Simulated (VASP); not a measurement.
# BAs (F-43m) in VASP: notebook

The runs below take BAs through single point, with PBE.

All numbers are computed with VASP 6.6.1; they aren't measurements. Logs are shortened: lines on timing, memory, paths and dates and some standing lists are left out, and cuts for length are marked.

## Step 1: The cell of the first run

Symmetry: F-43m, No. 216, cubic system. The conventional cell has a = 4.784 Å, b = 4.784 Å, c = 4.784 Å, α = 90.00°, β = 90.00°, γ = 90.00°. B (site symmetry -43m) has 4 As at 2.07 Å within 2.7 Å. Within 2.7 Å of As (site symmetry -43m) lie 4 B at 2.07 Å.

## Step 2: Single point, PBE

INCAR reads:

```
SYSTEM = BAs
ALGO = Normal
EDIFF = 1E-6
ENCUT = 500
GGA = PE
GGA_COMPAT = .FALSE.
ISIF = 2
ISMEAR = 0
LASPH = .TRUE.
LCHARG = .TRUE.
LELF = .TRUE.
LREAL = .FALSE.
LVHAR = .TRUE.
LWAVE = .FALSE.
NBANDS = 11
NELM = 120
PREC = Accurate
SIGMA = 0.01
```

KPOINTS reads:

```
k-points
0
G
  12 12 12
  0 0 0
```

POSCAR reads:

```
BAs
1.0
    0.0000000000      2.3918699057      2.3918699057
    2.3918699057      0.0000000000      2.3918699057
    2.3918699057      2.3918699057      0.0000000000
B As
1 1
Direct
    0.0000000000      0.0000000000      0.0000000000
    0.2500000000      0.2500000000      0.2500000000
```

Potentials or basis: VASP PAW PBE potentials, release 64 (B, As).

Launch:

```bash
> cat potpaw_PBE.64/B/POTCAR potpaw_PBE.64/As/POTCAR > POTCAR
> mpirun -np 1 vasp_std > vasp.out
```

OUTCAR:

```text
SYSTEM = BAs
   EDIFF = 1E-6
   ENCUT = 500
   GGA = PE
   ISIF = 2
   ISMEAR = 0
   LASPH = .TRUE.
   LREAL = .FALSE.
   NELM = 120
   PREC = Accurate

 ion  position               nearest neighbor table
   1  0.000  0.000  0.000-   2 2.07   2 2.07   2 2.07   2 2.07
   2  0.250  0.250  0.250-   1 2.07   1 2.07   1 2.07   1 2.07

  LATTYP: Found a face centered cubic cell.
 ALAT       =     4.7837398114

  Lattice vectors:

 A1 = (   0.0000000000,   2.3918699057,   2.3918699057)
 A2 = (   2.3918699057,   0.0000000000,   2.3918699057)
 A3 = (   2.3918699057,   2.3918699057,   0.0000000000)

Analysis of symmetry for initial positions (statically):
=====================================================================
 Subroutine PRICEL returns:
 Original cell was already a primitive cell.

 Routine SETGRP: Setting up the symmetry group for a
 face centered cubic supercell.

 Subroutine GETGRP returns: Found 24 space group operations
 (whereof 24 operations were pure point group operations)
 out of a pool of 48 trial point group operations.

The static configuration has the point symmetry T_d .

Analysis of symmetry for dynamics (positions and initial velocities):
=====================================================================
 Subroutine PRICEL returns:
 Original cell was already a primitive cell.

 Routine SETGRP: Setting up the symmetry group for a
 face centered cubic supercell.

 Subroutine GETGRP returns: Found 24 space group operations
 (whereof 24 operations were pure point group operations)
 out of a pool of 48 trial point group operations.

The dynamic configuration has the point symmetry T_d .

 Subroutine INISYM returns: Found 24 space group operations
 (whereof 24 operations are pure point group operations),
 and found     1 'primitive' translations

----------------------------------------------------------------------------------------

                                     Primitive cell

  volume of cell :      27.3680

  direct lattice vectors                    reciprocal lattice vectors
     0.000000000  2.391869906  2.391869906    -0.209041470  0.209041470  0.209041470
     2.391869906  0.000000000  2.391869906     0.209041470 -0.209041470  0.209041470
     2.391869906  2.391869906  0.000000000     0.209041470  0.209041470 -0.209041470

  length of vectors
     3.382614860  3.382614860  3.382614860     0.362070446  0.362070446  0.362070446

  position of ions in fractional coordinates (direct lattice)
     0.000000000  0.000000000  0.000000000
     0.250000000  0.250000000  0.250000000

  ion indices of the primitive-cell ions
   primitive index   ion index
                 1           1
                 2           2

----------------------------------------------------------------------------------------

 KPOINTS: k-points

Automatic generation of k-mesh.
 Grid dimensions read from file:
 generate k-points for:   12   12   12

 Generating k-lattice:

  Cartesian coordinates                     Fractional coordinates (reciprocal lattice)
    -0.017420122  0.017420122  0.017420122     0.083333333  0.000000000  0.000000000
     0.017420122 -0.017420122  0.017420122     0.000000000  0.083333333  0.000000000
     0.017420122  0.017420122 -0.017420122     0.000000000  0.000000000  0.083333333

  Length of vectors
     0.030172537  0.030172537  0.030172537

  Shift w.r.t. Gamma in fractional coordinates (k-lattice)
     0.000000000  0.000000000  0.000000000

 Subroutine IBZKPT returns following result:
 ===========================================

 Found     72 irreducible k-points:

 Following reciprocal coordinates:
            Coordinates               Weight
  0.000000  0.000000  0.000000      1.000000
  0.083333  0.000000  0.000000      8.000000
  0.166667  0.000000  0.000000      8.000000
  0.250000  0.000000  0.000000      8.000000
  0.333333  0.000000  0.000000      8.000000
  0.416667  0.000000  0.000000      8.000000
[... 16 lines left out ...]
  0.500000  0.166667  0.000000     24.000000
 -0.416667  0.166667  0.000000     24.000000
 [... further k-points ...]
   k-points           NKPTS =     72   k-points in BZ     NKDIM =     72   number of bands    NBANDS=     11
   number of dos      NEDOS =    301   number of ions     NIONS =      2
   total plane-waves  NPLWV =  21952
   dimension x,y,z NGX =    28 NGY =   28 NGZ =   28
   dimension x,y,z NGXF=    56 NGYF=   56 NGZF=   56
   ions per type =               1   1
   NGX,Y,Z   is equivalent  to a cutoff of  13.76, 13.76, 13.76 a.u.
   NGXF,Y,Z  is equivalent  to a cutoff of  27.52, 27.52, 27.52 a.u.
 SYSTEM =  BAs
   PREC   = accura    normal or accurate (medium, high low for compatibility)
   ISTART =      0    job   : 0-new  1-cont  2-samecut
   ICHARG =      2    charge: 1-file 2-atom 10-const
   ISPIN  =      1    spin polarized calculation?
   LNONCOLLINEAR =      F non collinear calculations
   LSORBIT =      F    spin-orbit coupling
   LASPH  =      T    aspherical Exc in radial PAW
   ENCUT  =  500.0 eV  36.75 Ry    6.06 a.u.   6.17  6.17  6.17*2*pi/ulx,y,z
   NELM   =    120;   NELMIN=  2; NELMDL= -5     # of ELM steps
   EDIFF  = 0.1E-05   stopping-criterion for ELM
   LREAL  =      F    real-space projection
   EDIFFG = 0.1E-04   stopping-criterion for IOM
   NSW    =      0    number of steps for IOM
   IBRION =     -1    ionic relax: 0-MD 1-quasi-New 2-CG
   NFREE  =      0    steps in history (QN), initial steepest desc. (CG)
   ISIF   =      2    stress and relaxation
   ISYM   =      2    0-nonsym 1-usesym 2-fastsym
   POTIM  = 0.5000    time-step for ionic-motion
   TEBEG  =    0.0;   TEEND  =   0.0 temperature during run
   PSTRESS=    0.0 pullay stress
   NELECT =       8.0000    total number of electrons
   NUPDOWN=      -1.0000    fix difference up-down
   EMIN   =  10.00;   EMAX   =-10.00  energy-range for DOS
   EFERMI =   0.00;   METHOD = LEGACY
   ISMEAR =     0;   SIGMA  =   0.01  broadening in eV -4-tet -1-fermi 0-gaus
   EFERMI_NEDOS =   21; number of points for ismear=-14 and -15
   IALGO  =     38    algorithm
   IMIX   =      4    mixing-type and parameters
     AMIX     =   0.40;   BMIX     =  1.00
     AMIX_MAG =   1.60;   BMIX_MAG =  1.00
  volume/ion in A,a.u.               =      13.68        92.34
  Fermi-wavevector in a.u.,A,eV,Ry     =   1.086486  2.053160 16.061008  1.180451
  Thomas-Fermi vector in A             =   2.222623
   LORBIT       =      0    0 simple, 1 ext, 2 COOP (PROOUT), +10 PAW based schemes
   GGA     = PE    functional components
   LHFCALC =     F    Hartree Fock is set to
   AEXX    =    0.0000 exact exchange contribution
   IVDW    =     0    specifies the selected vdW correction
   LEPSILON=     F    determine dielectric tensor
   LRPA    =     F    only Hartree local field effects (RPA)
 non-spin polarized calculation
 Gauss-broadening in eV      SIGMA  =   0.01
  energy-cutoff  :      500.00
  volume of cell :       27.37
 maximum number of plane-waves:       725
 NGX is ok and might be reduce to    28
   NGX = 13   NGY = 13   NGZ = 13

 number of electron       8.0000000 magnetization

 Free energy of the ion-electron system (eV)
  ---------------------------------------------------
  ext. energy  EPLUGINS =         0.00000000
  ---------------------------------------------------
  free energy    TOTEN  =       -11.40873567 eV

  energy without entropy =      -11.40873567  energy(sigma->0) =      -11.40873567

 E-fermi :   6.1992     XC(G=0): -10.5660

 val. band max:        6.0795424333   @ k =   0.0000   0.0000   0.0000
 cond. band min:       7.2671234273   @ k =   0.4167   0.4167   0.0000
 fundamental gap:      1.1875809939
 Fermi energy:         6.1991664870

 k-point     1 :       0.0000    0.0000    0.0000
  band No.  band energies     occupation
      1      -9.2831      2.00000
      2       6.0795      2.00000
      3       6.0795      2.00000
      4       6.0795      2.00000
      5       9.3508      0.00000
      6       9.3508      0.00000
      7       9.3508      0.00000
      8      10.7126      0.00000
      9      15.6418      0.00000
     10      19.0130      0.00000
     11      19.0130      0.00000

 k-point     2 :       0.0833    0.0000    0.0000
  band No.  band energies     occupation
      1      -9.1694      2.00000
      2       5.0426      2.00000
      3       5.8619      2.00000
      4       5.8619      2.00000
      5       9.4927      0.00000
      6       9.6373      0.00000
      7       9.6373      0.00000
      8      11.3454      0.00000
      9      16.1008      0.00000
     10      18.1518      0.00000
     11      18.1518      0.00000

 k-point     3 :       0.1667    0.0000    0.0000
  band No.  band energies     occupation
      1      -8.8320      2.00000
      2       3.1284      2.00000
      3       5.4010      2.00000
      4       5.4010      2.00000
      5       9.3615      0.00000
      6      10.2340      0.00000
      7      10.2340      0.00000
      8      12.6915      0.00000
      9      17.0582      0.00000
     10      17.3603      0.00000
     11      17.3603      0.00000

 k-point     4 :       0.2500    0.0000    0.0000
  band No.  band energies     occupation
      1      -8.2857      2.00000
      2       1.1540      2.00000
      3       4.9354      2.00000
      4       4.9354      2.00000
      5       9.1234      0.00000
      6      10.7222      0.00000
      7      10.7222      0.00000
      8      13.9483      0.00000
      9      17.2978      0.00000
     10      17.2978      0.00000
     11      17.3530      0.00000

 k-point     5 :       0.3333    0.0000    0.0000
  band No.  band energies     occupation
      1      -7.5717      2.00000
      2      -0.6417      2.00000
      3       4.5699      2.00000
      4       4.5699      2.00000
      5       8.9194      0.00000
      6      10.9006      0.00000
      7      10.9006      0.00000
      8      14.7416      0.00000
      9      17.5461      0.00000
     10      18.0884      0.00000
     11      18.0884      0.00000
[... 211 lines left out ...]
 k-point    21 :       0.3333    0.1667    0.0000
  band No.  band energies     occupation
      1      -7.6728      2.00000
      2       0.6159      2.00000
      3       3.4553      2.00000
      4       3.5745      2.00000
      5       8.8092      0.00000
      6      11.3449      0.00000
      7      12.5208      0.00000
      8      12.7917      0.00000
      9      17.1644      0.00000
     10      19.4347      0.00000
     11      19.9405      0.00000

 k-point    22 :       0.4167    0.1667    0.0000
  band No.  band energies     occupation
      1      -6.9362      2.00000
      2      -0.9581      2.00000
      3       2.8912      2.00000
      4       3.4399      2.00000
      5       9.0028      0.00000
      6      11.6035      0.00000
      7      12.7184      0.00000
      8      13.0810      0.00000
      9      17.8222      0.00000
     10      19.9068      0.00000
     11      20.8465      0.00000

 k-point    23 :       0.5000    0.1667    0.0000
  band No.  band energies     occupation
      1      -6.2583      2.00000
      2      -2.1029      2.00000
      3       2.4332      2.00000
      4       3.5002      2.00000
      5       9.1129      0.00000
      6      11.6032      0.00000
      7      12.4360      0.00000
      8      14.3485      0.00000
      9      17.7685      0.00000
     10      20.4942      0.00000
     11      20.7666      0.00000

 k-point    24 :      -0.4167    0.1667    0.0000
  band No.  band energies     occupation
      1      -6.1306      2.00000
      2      -2.2904      2.00000
      3       2.1384      2.00000
      4       3.7469      2.00000
      5       9.3069      0.00000
      6      11.6024      0.00000
      7      12.1100      0.00000
      8      15.2748      0.00000
      9      17.6190      0.00000
     10      18.9560      0.00000
     11      20.5351      0.00000

 [... further k-points ...]

------------------------ aborting loop because EDIFF is reached ----------------------------------------

  FORCE on cell =-STRESS in cart. coord.  units (eV):
  Direction    XX          YY          ZZ          XY          YZ          ZX
  --------------------------------------------------------------------------------------
  -------------------------------------------------------------------------------------
  Total        0.4813104      0.4813104      0.4813104      0.0000000      0.0000000      0.0000000
  in kB       28.1768997     28.1768997     28.1768997      0.0000000      0.0000000      0.0000000
  external PRESSURE =      28.1768997 kB  Pullay stress =       0.0000000 kB

 VOLUME and BASIS-vectors are now :
 -----------------------------------------------------------------------------
  energy-cutoff  :      500.00
  volume of cell :       27.37
      direct lattice vectors                 reciprocal lattice vectors
     0.000000000  2.391869906  2.391869906    -0.209041470  0.209041470  0.209041470
     2.391869906  0.000000000  2.391869906     0.209041470 -0.209041470  0.209041470
     2.391869906  2.391869906  0.000000000     0.209041470  0.209041470 -0.209041470

 POSITION                                       TOTAL-FORCE (eV/Angst)
 -----------------------------------------------------------------------------------
      0.00000      0.00000      0.00000         0.000000      0.000000      0.000000
      1.19593      1.19593      1.19593        -0.000000     -0.000000     -0.000000
 -----------------------------------------------------------------------------------
    total drift:                               -0.000000     -0.000000     -0.000000

  FREE ENERGIE OF THE ION-ELECTRON SYSTEM (eV)
  ---------------------------------------------------
  free  energy   TOTEN  =       -11.4087356679 eV

  energy  without entropy=      -11.4087356679  energy(sigma->0) =      -11.40873567
```

Wall time 19 s (1 thread of Intel Xeon 8481C, shared host); peak memory 0.17 GiB.

What came out:

```
Free energy            : -11.4087 eV
Pressure               : 2.8 GPa
Band gap on the k mesh : 1.19 eV (least direct gap 3.27 eV)
```

## Step 3: Single point, PBE

INCAR reads:

```
  ALGO = Normal
  EDIFF = 1E-6
  ENCUT = 500
  GGA = PE
  GGA_COMPAT = F
  ISIF = 2
  ISMEAR = 0
  LASPH = T
  LCHARG = T
  LELF = T
  LREAL = F
  LVHAR = T
  LWAVE = F
  NBANDS = 11
  NELM = 120
  PREC = Accurate
  SIGMA = 0.01
```

KPOINTS reads:

```
k-points
0
Gamma
  14 14 14
```

POSCAR is that of step 2.

Potentials or basis: VASP PAW PBE potentials, release 64 (B, As).

Launch:

```bash
> cat potpaw_PBE.64/B/POTCAR potpaw_PBE.64/As/POTCAR > POTCAR
> mpirun -np 1 vasp_std > vasp.out
```

Run time: 32 s. Hardware: 1 thread of Intel Xeon 8481C, shared host; peak memory 0.18 GiB.

The run converged. Its results:

| Property | Result |
| --- | --- |
| Free energy | -11.4088 eV |
| Pressure | 2.8 GPa |
| Band gap on the k mesh | 1.20 eV (least direct gap 3.27 eV) |

Levels at points of the mesh, in eV from the valence-band top:
```tsv
k point	band 1	band 2	band 3	band 4	band 5	band 6	band 7	band 8	band 9
(0.00, 0.00, 0.00)	-15.36	0.00	0.00	0.00	3.27	3.27	3.27	4.63	9.56
(0.50, 0.00, 0.00)	-12.51	-8.76	-1.81	-1.81	2.67	4.78	4.78	8.86	12.68
(0.50, 0.50, 0.00)	-11.20	-8.51	-4.06	-4.06	1.43	1.45	11.33	11.33	12.83
```

A k mesh can miss the band edges.
